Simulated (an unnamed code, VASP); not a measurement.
**TiO2 in VASP and in the unnamed code**

File INCAR:

```
SYSTEM = TiO2
PREC = Accurate
ENCUT = 520
EDIFF = 1E-8
ISMEAR = -1
SIGMA = 0.02
LREAL = .FALSE.
LASPH = .TRUE.
NELM = 80
ALGO = Normal
ISIF = 2
LWAVE = .FALSE.
LCHARG = .FALSE.
LEFG = .TRUE.
NBANDS = 33
```

Contents of KPOINTS:

```
Automatic mesh
0
G
  11 11 11
  0 0 0
```

Contents of POSCAR:

```
TiO2
1.0
   -1.8921000000      1.8921000000      4.7573000000
    1.8921000000     -1.8921000000      4.7573000000
    1.8921000000      1.8921000000     -4.7573000000
Ti O
2 4
Direct
    0.0000000000      0.0000000000      0.0000000000
    0.7500000000      0.2500000000      0.5000000000
    0.2087869428      0.2087869428      0.0000000000
    0.9587869428      0.4587869428      0.5000000000
    0.5412130572      0.0412130572      0.5000000000
    0.7912130572      0.7912130572      0.0000000000
```

Input for the unnamed code:

```yaml
crystal:
  lattice:
    - [-1.8921, 1.8921, 4.7573]
    - [1.8921, -1.8921, 4.7573]
    - [1.8921, 1.8921, -4.7573]
  atoms:
    - { symbol: Ti, position: [0.0, 0.0, 0.0] }
    - { symbol: Ti, position: [0.75, 0.25, 0.5] }
    - { symbol: O, position: [0.2087869428, 0.2087869428, 0.0] }
    - { symbol: O, position: [0.9587869428, 0.4587869428, 0.5] }
    - { symbol: O, position: [0.5412130572, 0.0412130572, 0.5] }
    - { symbol: O, position: [0.7912130572, 0.7912130572, 0.0] }
kpoints:
  mp_grid: { grid: [11, 11, 11] }
scf:
  occupations: { method: fermi_dirac, width: 0.02 }
hamiltonian:
  xc: lda
  pseudopotentials: { kind: paw, frozen_core: stored }
output:
  forces: true
  stress: true
  populations: true
  efg: { quadrupole_moments_barn: { Ti: 0.247, O: -0.02558 } }
  write_density: true
  write_potential: true
  elf: true
  volumetric_format: npy
```

Alike in both runs: task electric field gradients; functional LDA; k mesh 11 × 11 × 11; occupations fermi-dirac, width 0.02 eV; no spin polarisation.

|  | VASP | unnamed code |
| --- | --- | --- |
| version | VASP 6.6.1 | unnamed code |
| potentials or method | VASP PAW LDA potentials, release 64 (Ti_sv, O) | plane-wave PAW, scalar-relativistic |
| plane-wave cutoff (eV) | 520 | 420 |
| valence electrons in the cell | 48 | 48 |

```tsv
	VASP	unnamed code	unnamed code less VASP
gap on the k mesh at the Fermi level (eV)	1.97	1.99	+0.022
pressure (GPa)	-5.9	-6.8	-0.92
traceless stress, the component that is largest in VASP (GPa)	-0.12	-0.12	+0.001
rms of the force components (eV/Å)	0.088	0.101	+0.0128
size of Vzz on the site where it differs most (V/Å²)	13.2	16.0	+2.85
```

LDA's correlation is that of Perdew and Zunger in VASP and of Perdew and Wang (1992) in the unnamed code. Atom by atom the forces differ by 0.013 eV/Å (rms over components).

How long it took:

- unnamed code: 41 s of wall time on 1 thread of an Intel Xeon at 2.5 GHz (Skylake/Cascade Lake), started by `dft run input.yaml --threads 1 --pin off --max-ram 3072MiB --backend cpu --events-out ev --progress --plain --runs-dir out`.

Each time is that of a single run on a host shared with other jobs, which can slow it. A run may also have computed things that aren't shown. The unnamed code was a development build. These times show the scale of the cost.
